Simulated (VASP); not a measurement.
Input of a VASP 6.6.1 run:

INCAR

```
  PREC = Accurate
  ENCUT = 500
  EDIFF = 1E-7
  ISMEAR = 1
  SIGMA = 0.1
  LREAL = False
  LASPH = True
  NELM = 120
  ALGO = Normal
  ISIF = 3
  LWAVE = False
  LCHARG = False
  IBRION = 2
  NSW = 80
  EDIFFG = -0.01
  GGA_COMPAT = False
  NELMIN = 4
```

File KPOINTS:

```
Automatic mesh
0
Gamma
  5 5 5
```

Contents of POSCAR:

```
PdAu3
1.0
    4.0700000000      0.0000000000      0.0000000000
    0.0000000000      4.0700000000      0.0000000000
    0.0000000000      0.0000000000      4.0700000000
Pd Au
1 3
Direct
    0.0000000000      0.0000000000      0.0000000000
    0.0000000000      0.5000000000      0.5000000000
    0.5000000000      0.0000000000      0.5000000000
    0.5000000000      0.5000000000      0.0000000000
```

Potentials or basis: VASP PAW LDA potentials, release 64 (Pd, Au).

Run with:

```console
$ cat potpaw_LDA.64/Pd/POTCAR potpaw_LDA.64/Au/POTCAR > POTCAR
$ mpirun -np 1 vasp_std > vasp.out
```

(1) What does it give for the space group after relaxing (to 0.1 Å)?

(2) Estimate the relaxed volume.

## Answers

(1) Pm-3m (No. 221).

(2) 15.93 Å³/atom.

Cost: the LDA cell relaxation behind this (4 atoms in its input) took 46 s of wall time on one MPI rank of Intel Xeon (Emerald Rapids). The host was shared, so the time is rough.
